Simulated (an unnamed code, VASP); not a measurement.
# One calculation of Al2Cu, two programs

```
Al Cu
1.0
     4.04244    0.00000    0.00000
     0.00000    4.04244    0.00000
     0.00000    0.00000    2.82158
Al Cu
2 1
Direct
  0.50000 0.00000 0.50000
  0.00000 0.50000 0.50000
  0.00000 0.00000 0.00000
```

Alike in both runs: functional LDA; k mesh 10 × 10 × 14; occupations gaussian, width 0.1 eV; no spin polarisation.

The unnamed code relaxed the structure, and its values are those at the end. VASP's run is a single point on that final structure, the one shown.

```csv
,VASP,unnamed code
version,VASP 6.6.1,unnamed code
potentials or method,"VASP PAW LDA potentials, release 64 (Al, Cu)","scalar-relativistic, plane waves, PAW"
plane-wave cutoff (eV),520,420
valence electrons in the cell,17,25
```

The unnamed code gave:

- gap on the k mesh at the Fermi level (eV): none
- pressure (GPa): 0.0

**Question.** Which values does VASP return?

**Answer.** gap on the k mesh at the Fermi level (eV): none; pressure (GPa): 0.2.

The unnamed code warns that its potentials were made for another functional, while VASP's fit it. LDA's correlation is that of Perdew and Zunger in VASP and of Perdew and Wang (1992) in the unnamed code. A gap of «none» marks a metal or a gap that the smearing closes. VASP's potentials hold 17 valence electrons a cell and the unnamed code's 25, so a difference there can come from the potentials and not from the codes.

Cost of the runs:

- unnamed code: 9.6 s of wall time on 4 threads of an Arm Neoverse V2, started by `dft run input.yaml --threads 4 --pin off --max-ram 10240MiB --backend cpu --events-out ev --progress --plain --runs-dir out`.

Each time is that of a single run on a host shared with other jobs, which can slow it. The unnamed code's time covers its whole relaxation, of 5 steps. The unnamed code was a development build.
